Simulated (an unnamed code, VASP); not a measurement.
## Ni2H in VASP and in the unnamed code

```xyz
3
Lattice="2.6430 0.0000 0.0000 -1.3215 2.2889 0.0000 0.0000 0.0000 4.3080" Properties=species:S:1:pos:R:3 pbc="T T T"
Ni    0.0000    1.5259    1.1244
Ni    1.3215    0.7630    3.4292
H     0.0000    0.0000    0.1206
```

Change from the starting cell: parallel moments scaled by 0.1, free total moment.

Alike in both runs: task single point; functional PBEsol; k mesh 12 × 12 × 6; occupations fermi-dirac, width 0.05 eV; collinear spin.

|  | VASP | unnamed code |
| --- | --- | --- |
| version | VASP 6.6.1 | unnamed code |
| potentials or method | VASP PAW PBE potentials, release 64 (Ni, H) | PAW, plane waves, scalar-relativistic |
| plane-wave cutoff (eV) | 520 | 420 |
| valence electrons in the cell | 21 | 37 |

VASP gave:

| Item | Value |
| --- | --- |
| pressure (GPa) | -16.8 |
| traceless stress, the component that is largest in VASP (GPa) | 0.99 |
| rms of the force components (eV/Å) | 0.501 |
| net moment per atom (μB) | 0.17 |
| size of the moment on the site where the two differ most (μB) | 0.26 |

Question: What did the unnamed code give for the same quantities?

Answer: Pressure (GPa): -17.1; traceless stress, the component that is largest in VASP (GPa): 1.02; rms of the force components (eV/Å): 0.504; net moment per atom (μB): 0.17; size of the moment on the site where the two differ most (μB): 0.26.

VASP's potentials were made for PBE, not for PBEsol. Site moments also hang on the region over which each program counts them. Atom by atom the forces differ by 0.003 eV/Å (rms over components). The functional is the same, so the differences come from potentials, cutoffs and numerics. VASP's potentials hold 21 valence electrons a cell and the unnamed code's 37, so a difference there can come from the potentials and not from the codes.

Time and hardware:

- unnamed code: 12 s of wall time on 2 threads of an Arm Neoverse V1, started by `dft run input.yaml --threads 2 --pin off --max-ram 5120MiB --backend cpu --events-out ev --progress --plain --runs-dir out`.

Each run was timed once on a host shared with other jobs, which can slow it. A time includes anything else that the run computed. The unnamed code was a development build. These times show the scale of the cost.
